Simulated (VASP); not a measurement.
# BP in VASP: notebook

The runs below take BP through single point, with LDA.

Program: VASP 6.6.1. These are calculated values, not measurements. Logs are shortened: lines on timing, memory, paths and dates and some standing lists are left out, and cuts for length are marked.

### Step 1. The cell of the first run

The cell holds a slab with vacuum, 2 atoms: a = 2.941 Å, b = 2.941 Å, c = 28.000 Å, α = 90.00°, β = 90.00°, γ = 120.00°.

### Step 2. Single point, LDA

File INCAR:

```
  PREC = Accurate
  ENCUT = 420
  EDIFF = 1E-6
  ISMEAR = 0
  SIGMA = 0.02
  LREAL = False
  LASPH = True
  NELM = 120
  ALGO = Normal
  ISIF = 2
  LWAVE = False
  LCHARG = False
  LDIPOL = True
  IDIPOL = 3
  DIPOL = 0.5 0.5 0.500
  NBANDS = 11
  GGA_COMPAT = False
  NELMDL = -8
```

File KPOINTS:

```
Automatic mesh
0
Gamma
  12 12 1
```

File POSCAR:

```
BP
1.0
    2.9410000000      0.0000000000      0.0000000000
   -1.4705000000      2.5469807125      0.0000000000
    0.0000000000      0.0000000000     28.0000000000
B P
1 1
Direct
    0.3333333333      0.6666666667      0.5127500000
    0.6666666667      0.3333333333      0.4872500000
```

Potentials or basis: VASP PAW LDA potentials, release 64 (B, P).

Started as:

```console
cat potpaw_LDA.64/B/POTCAR potpaw_LDA.64/P/POTCAR > POTCAR
mpirun -np 1 vasp_std > vasp.out
```

OUTCAR:

```text
PREC = Accurate
   ENCUT = 420
   EDIFF = 1E-6
   ISMEAR = 0
   LREAL = False
   LASPH = True
   NELM = 120
   ISIF = 2
   NELMDL = -8

 ion  position               nearest neighbor table
   1  0.333  0.667  0.513-   2 1.84   2 1.84   2 1.84
   2  0.667  0.333  0.487-   1 1.84   1 1.84   1 1.84

  LATTYP: Found a hexagonal cell.
 ALAT       =     2.9410000000
 C/A-ratio  =     9.5205712343

  Lattice vectors:

 A1 = (   2.9410000000,   0.0000000000,   0.0000000000)
 A2 = (  -1.4705000000,   2.5469807125,   0.0000000000)
 A3 = (   0.0000000000,   0.0000000000,  28.0000000000)

Analysis of symmetry for initial positions (statically):
=====================================================================
 Subroutine PRICEL returns:
 Original cell was already a primitive cell.

 Routine SETGRP: Setting up the symmetry group for a
 hexagonal supercell.

 Subroutine GETGRP returns: Found  6 space group operations
 (whereof  6 operations were pure point group operations)
 out of a pool of 24 trial point group operations.

The static configuration has the point symmetry C_3v.

Analysis of symmetry for dynamics (positions and initial velocities):
=====================================================================
 Subroutine PRICEL returns:
 Original cell was already a primitive cell.

 Routine SETGRP: Setting up the symmetry group for a
 hexagonal supercell.

 Subroutine GETGRP returns: Found  6 space group operations
 (whereof  6 operations were pure point group operations)
 out of a pool of 24 trial point group operations.

The dynamic configuration has the point symmetry C_3v.

 Subroutine INISYM returns: Found  6 space group operations
 (whereof  6 operations are pure point group operations),
 and found     1 'primitive' translations

----------------------------------------------------------------------------------------

                                     Primitive cell

  volume of cell :     209.7388

  direct lattice vectors                    reciprocal lattice vectors
     2.941000000  0.000000000  0.000000000     0.340020401  0.196310870  0.000000000
    -1.470500000  2.546980712  0.000000000     0.000000000  0.392621740  0.000000000
     0.000000000  0.000000000 28.000000000     0.000000000  0.000000000  0.035714286

  length of vectors
     2.941000000  2.941000000 28.000000000     0.392621740  0.392621740  0.035714286

  position of ions in fractional coordinates (direct lattice)
     0.333333333  0.666666667  0.512750000
     0.666666667  0.333333333  0.487250000

  ion indices of the primitive-cell ions
   primitive index   ion index
                 1           1
                 2           2

----------------------------------------------------------------------------------------

 KPOINTS: Automatic mesh

Automatic generation of k-mesh.
 Grid dimensions read from file:
 generate k-points for:   12   12    1

 Generating k-lattice:

  Cartesian coordinates                     Fractional coordinates (reciprocal lattice)
     0.028335033  0.016359239  0.000000000     0.083333333  0.000000000  0.000000000
     0.000000000  0.032718478  0.000000000     0.000000000  0.083333333  0.000000000
     0.000000000  0.000000000  0.035714286     0.000000000  0.000000000  1.000000000

  Length of vectors
     0.032718478  0.032718478  0.035714286

  Shift w.r.t. Gamma in fractional coordinates (k-lattice)
     0.000000000  0.000000000  0.000000000

 Subroutine IBZKPT returns following result:
 ===========================================

 Found     19 irreducible k-points:

 Following reciprocal coordinates:
            Coordinates               Weight
  0.000000  0.000000  0.000000      1.000000
  0.083333  0.000000  0.000000      6.000000
  0.166667  0.000000  0.000000      6.000000
  0.250000 -0.000000  0.000000      6.000000
  0.333333 -0.000000  0.000000      6.000000
  0.416667 -0.000000  0.000000      6.000000
[... 11 lines left out ...]
  0.333333  0.250000  0.000000     12.000000
  0.333333  0.333333  0.000000      2.000000
   k-points           NKPTS =     19   k-points in BZ     NKDIM =     19   number of bands    NBANDS=     11
   number of dos      NEDOS =    301   number of ions     NIONS =      2
   total plane-waves  NPLWV =  76800
   dimension x,y,z NGX =    20 NGY =   20 NGZ =  192
   dimension x,y,z NGXF=    40 NGYF=   40 NGZF=  384
   ions per type =               1   1
   NGX,Y,Z   is equivalent  to a cutoff of  11.31, 11.31, 11.40 a.u.
   NGXF,Y,Z  is equivalent  to a cutoff of  22.61, 22.61, 22.80 a.u.
 SYSTEM =  unknown system
   PREC   = accura    normal or accurate (medium, high low for compatibility)
   ISTART =      0    job   : 0-new  1-cont  2-samecut
   ICHARG =      2    charge: 1-file 2-atom 10-const
   ISPIN  =      1    spin polarized calculation?
   LNONCOLLINEAR =      F non collinear calculations
   LSORBIT =      F    spin-orbit coupling
   LASPH  =      T    aspherical Exc in radial PAW
   ENCUT  =  420.0 eV  30.87 Ry    5.56 a.u.   4.91  4.91 46.79*2*pi/ulx,y,z
   NELM   =    120;   NELMIN=  2; NELMDL= -8     # of ELM steps
   EDIFF  = 0.1E-05   stopping-criterion for ELM
   LREAL  =      F    real-space projection
[... 7 lines left out ...]
   TEBEG  =    0.0;   TEEND  =   0.0 temperature during run
   PSTRESS=    0.0 pullay stress
   NELECT =       8.0000    total number of electrons
   NUPDOWN=      -1.0000    fix difference up-down
   EMIN   =  10.00;   EMAX   =-10.00  energy-range for DOS
   EFERMI =   0.00;   METHOD = LEGACY
   ISMEAR =     0;   SIGMA  =   0.02  broadening in eV -4-tet -1-fermi 0-gaus
   EFERMI_NEDOS =   21; number of points for ismear=-14 and -15
   IALGO  =     38    algorithm
   IMIX   =      4    mixing-type and parameters
     AMIX     =   0.40;   BMIX     =  1.00
     AMIX_MAG =   1.60;   BMIX_MAG =  1.00
  volume/ion in A,a.u.               =     104.87       707.69
  Fermi-wavevector in a.u.,A,eV,Ry     =   0.551077  1.041384  4.131890  0.303685
  Thomas-Fermi vector in A             =   1.582923
   LORBIT       =      0    0 simple, 1 ext, 2 COOP (PROOUT), +10 PAW based schemes
   GGA     = CA    functional components
   LHFCALC =     F    Hartree Fock is set to
   AEXX    =    0.0000 exact exchange contribution
   IVDW    =     0    specifies the selected vdW correction
   LEPSILON=     F    determine dielectric tensor
   LRPA    =     F    only Hartree local field effects (RPA)
 non-spin polarized calculation
 Gauss-broadening in eV      SIGMA  =   0.02
  energy-cutoff  :      420.00
  volume of cell :      209.74
 maximum number of plane-waves:      4161
 NGX is ok and might be reduce to    20
   NGX =  9   NGY =  9   NGZ = 93

 dipolmoment           0.000000      0.000000      0.001216 electrons x Angstroem

 number of electron       8.0000000 magnetization

 dipolmoment           0.000000      0.000000     -0.009164 electrons x Angstroem

 Free energy of the ion-electron system (eV)
  ---------------------------------------------------
  ext. energy  EPLUGINS =         0.00000000
  ---------------------------------------------------
  free energy    TOTEN  =       -12.05399903 eV

  energy without entropy =      -12.05378478  energy(sigma->0) =      -12.05389191

 E-fermi :  -2.8115     XC(G=0):  -1.7341

 val. band max:       -2.8175553897   @ k =   0.5000  -0.0000   0.0000
 cond. band min:      -2.7185757012   @ k =   0.0000   0.0000   0.0000
 fundamental gap:      0.0989796885
 Fermi energy:        -2.8114639858

 k-point     1 :       0.0000    0.0000    0.0000
  band No.  band energies     occupation
      1     -17.6455      2.00000
      2      -8.6320      2.00000
      3      -2.7186      0.00000
      4      -2.7186      0.00000
      5      -2.2628      0.00000
      6       0.9688      0.00000
      7       1.2609      0.00000
      8       1.6259      0.00000
      9       1.7248      0.00000
     10       2.5261      0.00000
     11       2.7515      0.00000

 k-point     2 :       0.0833    0.0000    0.0000
  band No.  band energies     occupation
      1     -17.5110      2.00000
      2      -8.4989      2.00000
      3      -3.4556      2.00000
      4      -3.0222      2.00000
      5      -2.1324      0.00000
      6       1.1304      0.00000
      7       1.4191      0.00000
      8       1.7738      0.00000
      9       1.8842      0.00000
     10       2.6090      0.00000
     11       2.8308      0.00000

 k-point     3 :       0.1667    0.0000    0.0000
  band No.  band energies     occupation
      1     -17.1097      2.00000
      2      -8.1038      2.00000
      3      -5.1159      2.00000
      4      -3.6844      2.00000
      5      -1.8104      0.00000
      6       1.6019      0.00000
      7       1.8746      0.00000
      8       2.0808      0.00000
      9       2.3399      0.00000
     10       2.4022      0.00000
     11       3.1330      0.00000

 k-point     4 :       0.2500   -0.0000    0.0000
  band No.  band energies     occupation
      1     -16.4493      2.00000
      2      -7.4950      2.00000
      3      -7.0286      2.00000
      4      -4.3722      2.00000
      5      -1.4224      0.00000
      6       1.5774      0.00000
      7       2.3772      0.00000
      8       2.6479      0.00000
      9       2.8701      0.00000
     10       3.1620      0.00000
     11       3.5818      0.00000
[... 169 lines left out ...]
 k-point    17 :       0.2500    0.2500    0.0000
  band No.  band energies     occupation
      1     -14.2078      2.00000
      2      -9.8105      2.00000
      3      -8.1016      2.00000
      4      -5.2860      2.00000
      5      -1.7415      0.00000
      6       1.9300      0.00000
      7       3.4464      0.00000
      8       5.2601      0.00000
      9       5.6164      0.00000
     10       6.0123      0.00000
     11       6.0230      0.00000

 k-point    18 :       0.3333    0.2500    0.0000
  band No.  band energies     occupation
      1     -13.2356      2.00000
      2     -10.8387      2.00000
      3      -8.7078      2.00000
      4      -4.4200      2.00000
      5      -2.3830      0.00000
      6       1.3614      0.00000
      7       4.4988      0.00000
      8       6.0728      0.00000
      9       6.4195      0.00000
     10       6.9729      0.00000
     11       7.2266      0.00000

 k-point    19 :       0.3333    0.3333    0.0000
  band No.  band energies     occupation
      1     -12.7526      2.00000
      2     -10.9494      2.00000
      3      -9.4027      2.00000
      4      -3.9984      2.00000
      5      -2.5861      0.00000
      6       0.9426      0.00000
      7       5.2755      0.00000
      8       6.0073      0.00000
      9       6.8614      0.00000
     10       8.4931      0.00000
     11       8.5902      0.00000

------------------------ aborting loop because EDIFF is reached ----------------------------------------

 vacuum level on the upper side and lower side of the slab       (xc-potential included)        -0.117         0.100

  FORCE on cell =-STRESS in cart. coord.  units (eV):
  Direction    XX          YY          ZZ          XY          YZ          ZX
  --------------------------------------------------------------------------------------
  -------------------------------------------------------------------------------------
  Total        4.8750821      4.8750821     -2.0404751      0.0000000      0.0000000      0.0000000
  in kB       37.2403547     37.2403547    -15.5870229      0.0000000      0.0000000      0.0000000
  external PRESSURE =      19.6312288 kB  Pullay stress =       0.0000000 kB

 VOLUME and BASIS-vectors are now :
 -----------------------------------------------------------------------------
  energy-cutoff  :      420.00
  volume of cell :      209.74
      direct lattice vectors                 reciprocal lattice vectors
     2.941000000  0.000000000  0.000000000     0.340020401  0.196310870  0.000000000
    -1.470500000  2.546980712  0.000000000     0.000000000  0.392621740  0.000000000
     0.000000000  0.000000000 28.000000000     0.000000000  0.000000000  0.035714286

 POSITION                                       TOTAL-FORCE (eV/Angst)
 -----------------------------------------------------------------------------------
     -0.00000      1.69799     14.35700        -0.000000      0.000000     -2.850843
      1.47050      0.84899     13.64300         0.000000      0.000000      2.850843
 -----------------------------------------------------------------------------------
    total drift:                                0.000000      0.000000      0.000096

  FREE ENERGIE OF THE ION-ELECTRON SYSTEM (eV)
  ---------------------------------------------------
  free  energy   TOTEN  =       -12.0539990344 eV

  energy  without entropy=      -12.0537847812  energy(sigma->0) =      -12.05389191

 vacuum level on the upper side and lower side of the slab         1.165         1.387
```

Run time: 93 s. Hardware: 1 thread of Intel Xeon 8259CL, shared host; peak memory 0.22 GiB.

What came out:

```yaml
Free_energy: -12.0540 eV
Largest_force: 2.851 eV/Å
Band_gap_on_the_k_mesh: zero (bands 4 and 5 overlap by 0.10 eV)
```

Forces on the atoms (eV/Å):
```
B    0.000  0.000 -2.851
P    0.000  0.000  2.851
```

Levels at points of the mesh, in eV from the Fermi level:
| k point | band 1 | band 2 | band 3 | band 4 | band 5 | band 6 | band 7 | band 8 | band 9 |
| --- | --- | --- | --- | --- | --- | --- | --- | --- | --- |
| (0.00, 0.00, 0.00) | -14.83 | -5.82 | 0.09 | 0.09 | 0.55 | 3.78 | 4.07 | 4.44 | 4.54 |
| (0.50, 0.00, 0.00) | -10.94 | -8.88 | -2.58 | -2.11 | -0.01 | 3.67 | 6.04 | 7.67 | 8.74 |

[end of part 1 of 2]

The gap in the log of VASP goes by the Fermi energy; the results here count the filled bands.